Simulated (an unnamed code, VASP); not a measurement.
## Two plane-wave programs on InSe

```
CELL_PARAMETERS angstrom
-2.00000 -3.46410 0.00000
2.00000 -3.46410 0.00000
0.00000 0.00000 29.45001
ATOMIC_POSITIONS crystal
In 0.00000 0.00000 0.65849
In 0.33333 0.33333 0.09369
In 0.66667 0.66667 0.37609
In 0.00000 0.00000 0.75354
In 0.33333 0.33333 0.18874
In 0.66667 0.66667 0.47114
Se 0.00000 0.00000 0.33274
Se 0.33333 0.33333 0.61514
Se 0.66667 0.66667 0.05034
Se 0.00000 0.00000 0.51446
Se 0.33333 0.33333 0.79686
Se 0.66667 0.66667 0.23206
```

Alike in both runs: task single point; functional PBEsol; k mesh 10 × 10 × 2; occupations gaussian, width 0.03 eV; no spin polarisation.

```csv
,VASP,unnamed code
version,VASP 6.6.1,unnamed code
potentials or method,"VASP PAW PBE potentials, release 64 (In_d, Se)","scalar-relativistic, plane waves, PAW"
plane-wave cutoff (eV),500,420
valence electrons in the cell,114,174
```

|  | VASP | unnamed code | unnamed code less VASP |
| --- | --- | --- | --- |
| gap on the k mesh at the Fermi level (eV) | 0.76 | 0.77 | +0.011 |
| least direct gap on the mesh (eV) | 0.82 | 0.83 | +0.010 |
| rms of the force components (eV/Å) | 0.073 | 0.064 | -0.0088 |

VASP's potentials were made for PBE, not for PBEsol. Atom by atom the forces differ by 0.011 eV/Å (rms over components). With one functional, cell and mesh, what is left measures potentials, basis and numerics. VASP's potentials hold 114 valence electrons a cell and the unnamed code's 174, so a difference there can come from the potentials and not from the codes.

Run times:

- unnamed code: 30 s of wall time on 2 threads of an Intel Xeon 6975P-C (Granite Rapids), started by `dft run input.yaml --threads 2 --pin off --max-ram 5120MiB --backend cpu --events-out ev --progress --plain --runs-dir out`.

Each time is that of a single run on a shared host, so it is rough. A time includes anything else that the run computed. The unnamed code was a development build.
